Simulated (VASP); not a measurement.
# CsHS (I4/m) in VASP: single point with PBEsol

Aim: the single point of CsHS with PBEsol.

All numbers are computed with VASP 6.6.1; they aren't measurements. Logs are shortened: lines on timing, memory, paths and dates and some standing lists are left out, and cuts for length are marked.

### 1 The cell of the first run

The structure is tetragonal, space group I4/m (No. 87). Conventional cell: a = 8.052 Å, b = 8.052 Å, c = 9.045 Å, α = 90.00°, β = 90.00°, γ = 90.00°. Cs (site symmetry -4) has 4 H at 3.16 Å and 8 S at 3.60 to 3.68 Å and 4 Cs at 4.03 Å within 4.2 Å. Within 4.2 Å of Cs (site symmetry 4) lie 4 H at 3.17 Å and 8 S at 3.61 to 3.67 Å and 5 Cs at 4.03 to 4.11 Å. H (site symmetry m) has 1 S at 1.38 Å within 1.8 Å. S (site symmetry m) has 1 H at 1.38 Å within 1.8 Å.

### 2 Single point, PBEsol

The input, INCAR:

```
SYSTEM = CsHS
  PREC = Accurate
  ENCUT = 520
  EDIFF = 1E-6
  ISMEAR = 0
  SIGMA = 0.1
  LREAL = .FALSE.
  LASPH = .TRUE.
  NELM = 100
  ALGO = Normal
  ISIF = 2
  LWAVE = .FALSE.
  LCHARG = .FALSE.
  GGA = PS
  NBANDS = 44
```

The input, KPOINTS:

```
Automatic mesh
0
G
  4 4 4
  0 0 0
```

The input, POSCAR:

```
CsHS
1.0
   -4.0257679426      4.0257679426      4.5224001845
    4.0257679426     -4.0257679426      4.5224001845
    4.0257679426      4.0257679426     -4.5224001845
Cs H S
4 4 4
Direct
    0.2500000000      0.7500000000      0.5000000000
    0.2727699936      0.2727699936      0.0000000000
    0.7272300064      0.7272300064      0.0000000000
    0.7500000000      0.2500000000      0.5000000000
    0.0720508123      0.2363166291      0.3083674415
    0.2363166291      0.9279491877      0.1642658168
    0.7636833709      0.0720508123      0.8357341832
    0.9279491877      0.7636833709      0.6916325585
    0.2347683211      0.7565510335      0.9913193546
    0.2434489665      0.2347683211      0.4782172876
    0.7565510335      0.7652316789      0.5217827124
    0.7652316789      0.2434489665      0.0086806454
```

Potentials or basis: VASP PAW PBE potentials, release 64 (Cs_sv, H, S).

Command:

```console
$ cat potpaw_PBE.64/Cs_sv/POTCAR potpaw_PBE.64/H/POTCAR potpaw_PBE.64/S/POTCAR > POTCAR
$ mpirun -np 1 vasp_std > vasp.out
```

OUTCAR:

```text
SYSTEM = CsHS
   PREC = Accurate
   ENCUT = 520
   EDIFF = 1E-6
   ISMEAR = 0
   LREAL = .FALSE.
   LASPH = .TRUE.
   NELM = 100
   ISIF = 2
   GGA = PS

 ion  position               nearest neighbor table
   1  0.250  0.750  0.500-
   2  0.273  0.273  0.000-
   3  0.727  0.727  0.000-
   4  0.750  0.250  0.500-
   5  0.072  0.236  0.308-  10 1.38
   6  0.236  0.928  0.164-   9 1.38
   7  0.764  0.072  0.836-  12 1.38
   8  0.928  0.764  0.692-  11 1.38
   9  0.235  0.757  0.991-   6 1.38
  10  0.243  0.235  0.478-   5 1.38
  11  0.757  0.765  0.522-   8 1.38
  12  0.765  0.243  0.009-   7 1.38

  LATTYP: Found a body centered tetragonal cell.
 ALAT       =     8.0515358852
 C/A-ratio  =     1.1233633555

  Lattice vectors:

 A1 = (  -4.0257679426,   4.0257679426,   4.5224001845)
 A2 = (   4.0257679426,  -4.0257679426,   4.5224001845)
 A3 = (   4.0257679426,   4.0257679426,  -4.5224001845)

Analysis of symmetry for initial positions (statically):
=====================================================================
 Subroutine PRICEL returns:
 Original cell was already a primitive cell.

 Routine SETGRP: Setting up the symmetry group for a
 body centered tetragonal supercell.

 Subroutine GETGRP returns: Found  8 space group operations
 (whereof  8 operations were pure point group operations)
 out of a pool of 16 trial point group operations.

The static configuration has the point symmetry C_4h.

Analysis of symmetry for dynamics (positions and initial velocities):
=====================================================================
 Subroutine PRICEL returns:
 Original cell was already a primitive cell.

 Routine SETGRP: Setting up the symmetry group for a
 body centered tetragonal supercell.

 Subroutine GETGRP returns: Found  8 space group operations
 (whereof  8 operations were pure point group operations)
 out of a pool of 16 trial point group operations.

The dynamic configuration has the point symmetry C_4h.

 Subroutine INISYM returns: Found  8 space group operations
 (whereof  8 operations are pure point group operations),
 and found     1 'primitive' translations

----------------------------------------------------------------------------------------

                                     Primitive cell

  volume of cell :     293.1747

  direct lattice vectors                    reciprocal lattice vectors
    -4.025767943  4.025767943  4.522400185     0.000000000  0.124199906  0.110560760
     4.025767943 -4.025767943  4.522400185     0.124199906  0.000000000  0.110560760
     4.025767943  4.025767943 -4.522400185     0.124199906  0.124199906  0.000000000

  length of vectors
     7.270881548  7.270881548  7.270881548     0.166280781  0.166280781  0.175645191

  position of ions in fractional coordinates (direct lattice)
     0.250000000  0.750000000  0.500000000
     0.272769994  0.272769994  0.000000000
     0.727230006  0.727230006  0.000000000
     0.750000000  0.250000000  0.500000000
     0.072050812  0.236316629  0.308367442
     0.236316629  0.927949188  0.164265817
     0.763683371  0.072050812  0.835734183
     0.927949188  0.763683371  0.691632558
     0.234768321  0.756551034  0.991319355
     0.243448966  0.234768321  0.478217288
     0.756551034  0.765231679  0.521782712
     0.765231679  0.243448966  0.008680645

  ion indices of the primitive-cell ions
   primitive index   ion index
                 1           1
                 2           2
                 3           3
                 4           4
                 5           5
                 6           6
                 7           7
                 8           8
                 9           9
                10          10
                11          11
                12          12

----------------------------------------------------------------------------------------

 KPOINTS: Automatic mesh

Automatic generation of k-mesh.
 Grid dimensions read from file:
 generate k-points for:    4    4    4

 Generating k-lattice:

  Cartesian coordinates                     Fractional coordinates (reciprocal lattice)
     0.000000000  0.031049976  0.027640190     0.250000000 -0.000000000  0.000000000
     0.031049976  0.000000000  0.027640190    -0.000000000  0.250000000  0.000000000
     0.031049976  0.031049976  0.000000000     0.000000000  0.000000000  0.250000000

  Length of vectors
     0.041570195  0.041570195  0.043911298

  Shift w.r.t. Gamma in fractional coordinates (k-lattice)
     0.000000000  0.000000000  0.000000000

 Subroutine IBZKPT returns following result:
 ===========================================

 Found     14 irreducible k-points:

 Following reciprocal coordinates:
            Coordinates               Weight
  0.000000  0.000000  0.000000      1.000000
  0.250000  0.000000 -0.000000      8.000000
  0.500000  0.000000 -0.000000      4.000000
  0.250000  0.250000 -0.000000      8.000000
  0.500000  0.250000 -0.000000      8.000000
 -0.250000  0.500000 -0.000000      8.000000
 -0.250000  0.250000  0.000000      4.000000
  0.500000  0.500000 -0.000000      2.000000
  0.250000  0.250000  0.250000      2.000000
 -0.250000  0.250000  0.250000      4.000000
  0.500000  0.500000  0.250000      4.000000
 -0.250000  0.500000  0.250000      8.000000
 -0.250000 -0.250000  0.250000      2.000000
  0.500000  0.500000  0.500000      1.000000
   k-points           NKPTS =     14   k-points in BZ     NKDIM =     14   number of bands    NBANDS=     44
   number of dos      NEDOS =    301   number of ions     NIONS =     12
   total plane-waves  NPLWV = 157464
   dimension x,y,z NGX =    54 NGY =   54 NGZ =   54
   dimension x,y,z NGXF=   108 NGYF=  108 NGZF=  108
   ions per type =               4   4   4
   NGX,Y,Z   is equivalent  to a cutoff of  12.35, 12.35, 12.35 a.u.
   NGXF,Y,Z  is equivalent  to a cutoff of  24.69, 24.69, 24.69 a.u.
 SYSTEM =  CsHS
   PREC   = accura    normal or accurate (medium, high low for compatibility)
   ISTART =      0    job   : 0-new  1-cont  2-samecut
   ICHARG =      2    charge: 1-file 2-atom 10-const
   ISPIN  =      1    spin polarized calculation?
   LNONCOLLINEAR =      F non collinear calculations
   LSORBIT =      F    spin-orbit coupling
   LASPH  =      T    aspherical Exc in radial PAW
   ENCUT  =  520.0 eV  38.22 Ry    6.18 a.u.  13.52 13.52 13.52*2*pi/ulx,y,z
   NELM   =    100;   NELMIN=  2; NELMDL= -5     # of ELM steps
   EDIFF  = 0.1E-05   stopping-criterion for ELM
   LREAL  =      F    real-space projection
   EDIFFG = 0.1E-04   stopping-criterion for IOM
   NSW    =      0    number of steps for IOM
   IBRION =     -1    ionic relax: 0-MD 1-quasi-New 2-CG
   NFREE  =      0    steps in history (QN), initial steepest desc. (CG)
   ISIF   =      2    stress and relaxation
   ISYM   =      2    0-nonsym 1-usesym 2-fastsym
   POTIM  = 0.5000    time-step for ionic-motion
   TEBEG  =    0.0;   TEEND  =   0.0 temperature during run
   PSTRESS=    0.0 pullay stress
   NELECT =      64.0000    total number of electrons
   NUPDOWN=      -1.0000    fix difference up-down
   EMIN   =  10.00;   EMAX   =-10.00  energy-range for DOS
   EFERMI =   0.00;   METHOD = LEGACY
   ISMEAR =     0;   SIGMA  =   0.10  broadening in eV -4-tet -1-fermi 0-gaus
   EFERMI_NEDOS =   21; number of points for ismear=-14 and -15
   IALGO  =     38    algorithm
   IMIX   =      4    mixing-type and parameters
     AMIX     =   0.40;   BMIX     =  1.00
     AMIX_MAG =   1.60;   BMIX_MAG =  1.00
  volume/ion in A,a.u.               =      24.43       164.87
  Fermi-wavevector in a.u.,A,eV,Ry     =   0.985733  1.862765 13.220369  0.971670
  Thomas-Fermi vector in A             =   2.117062
   LORBIT       =      0    0 simple, 1 ext, 2 COOP (PROOUT), +10 PAW based schemes
   GGA     = PS    functional components
   LHFCALC =     F    Hartree Fock is set to
   AEXX    =    0.0000 exact exchange contribution
   IVDW    =     0    specifies the selected vdW correction
   LEPSILON=     F    determine dielectric tensor
   LRPA    =     F    only Hartree local field effects (RPA)
 non-spin polarized calculation
 Gauss-broadening in eV      SIGMA  =   0.10
  energy-cutoff  :      520.00
  volume of cell :      293.17
 maximum number of plane-waves:      7933
   NGX = 27   NGY = 27   NGZ = 27

 number of electron      63.9999998 magnetization

 Free energy of the ion-electron system (eV)
  ---------------------------------------------------
  ext. energy  EPLUGINS =         0.00000000
  ---------------------------------------------------
  free energy    TOTEN  =       -44.28009382 eV

  energy without entropy =      -44.28009382  energy(sigma->0) =      -44.28009382

 E-fermi :   1.4222     XC(G=0):  -8.6314

 val. band max:        0.9524988493   @ k =   0.0000   0.0000   0.0000
 cond. band min:       4.2842723818   @ k =   0.0000   0.0000   0.0000
 fundamental gap:      3.3317735325
 Fermi energy:         1.4221988464

 k-point     1 :       0.0000    0.0000    0.0000
  band No.  band energies     occupation
      1     -19.6270      2.00000
      2     -19.4967      2.00000
      3     -19.4846      2.00000
      4     -19.4350      2.00000
      5     -10.6698      2.00000
      6     -10.3583      2.00000
[... 36 lines left out ...]
     43       6.4945      0.00000
     44       7.5950      0.00000

 k-point     2 :       0.2500    0.0000   -0.0000
  band No.  band energies     occupation
      1     -19.6072      2.00000
      2     -19.5116      2.00000
      3     -19.4817      2.00000
      4     -19.4428      2.00000
      5     -10.6988      2.00000
      6     -10.4161      2.00000
[... 556 lines left out ...]
 k-point    14 :       0.5000    0.5000    0.5000
  band No.  band energies     occupation
      1     -19.5825      2.00000
      2     -19.5397      2.00000
      3     -19.5125      2.00000
      4     -19.4037      2.00000
      5     -10.8383      2.00000
      6     -10.5301      2.00000
[... 36 lines left out ...]
     43       8.0470      0.00000
     44       8.0551      0.00000

------------------------ aborting loop because EDIFF is reached ----------------------------------------

  FORCE on cell =-STRESS in cart. coord.  units (eV):
  Direction    XX          YY          ZZ          XY          YZ          ZX
  --------------------------------------------------------------------------------------
  -------------------------------------------------------------------------------------
  Total       -0.0083179     -0.0083179      0.0012826     -0.0000000     -0.0000000      0.0000000
  in kB       -0.0454567     -0.0454567      0.0070095     -0.0000001     -0.0000000      0.0000000
  external PRESSURE =      -0.0279679 kB  Pullay stress =       0.0000000 kB

 VOLUME and BASIS-vectors are now :
 -----------------------------------------------------------------------------
  energy-cutoff  :      520.00
  volume of cell :      293.17
      direct lattice vectors                 reciprocal lattice vectors
    -4.025767943  4.025767943  4.522400185     0.000000000  0.124199906  0.110560760
     4.025767943 -4.025767943  4.522400185     0.124199906  0.000000000  0.110560760
     4.025767943  4.025767943 -4.522400185     0.124199906  0.124199906  0.000000000

 POSITION                                       TOTAL-FORCE (eV/Angst)
 -----------------------------------------------------------------------------------
      4.02577      0.00000      2.26120        -0.000000     -0.000000     -0.000000
      0.00000      0.00000      2.46715        -0.000000     -0.000000      0.007221
      0.00000      0.00000      6.57765        -0.000000     -0.000000     -0.007221
      0.00000      4.02577      2.26120        -0.000000      0.000000     -0.000000
      1.90271      0.58012     -0.00000        -0.009498      0.054640     -0.000000
      3.44565     -2.12306      4.52240        -0.054640     -0.009498      0.000000
      0.58012      6.14882     -0.00000         0.054640      0.009498     -0.000000
      2.12306      3.44565      4.52240         0.009498     -0.054640      0.000000
      6.09140      1.89025      0.00000         0.045317      0.021173      0.000000
      1.89025      1.96014     -0.00000         0.021173     -0.045317     -0.000000
      2.13552      2.06563      4.52240        -0.021173      0.045317      0.000000
     -2.06563      2.13552      4.52240        -0.045317     -0.021173     -0.000000
 -----------------------------------------------------------------------------------
    total drift:                               -0.000000     -0.000000      0.000000

  FREE ENERGIE OF THE ION-ELECTRON SYSTEM (eV)
  ---------------------------------------------------
  free  energy   TOTEN  =       -44.2800938215 eV

  energy  without entropy=      -44.2800938215  energy(sigma->0) =      -44.28009382
```

It took 6.7 min on 1 thread of Intel Xeon 8259CL, shared host; peak memory 0.48 GiB.

Results:

```yaml
Free_energy: -44.2801 eV
Pressure: 0.0 GPa
Largest_force: 0.055 eV/Å
Band_gap_on_the_k_mesh: 3.33 eV
```

Forces in eV/Å, atoms in the order of the input:
```
Cs   0.000  0.000  0.000
Cs   0.000  0.000  0.007
Cs   0.000  0.000 -0.007
Cs   0.000  0.000  0.000
H   -0.009  0.055  0.000
H   -0.055 -0.009  0.000
H    0.055  0.009  0.000
H    0.009 -0.055  0.000
S    0.045  0.021  0.000
S    0.021 -0.045  0.000
S   -0.021  0.045  0.000
S   -0.045 -0.021  0.000
```

Caveat: the PAW data sets were made with another functional, which shifts forces and pressure a little; spin-orbit coupling is left out, which moves the levels of the heavy elements. A k mesh can miss the band edges.
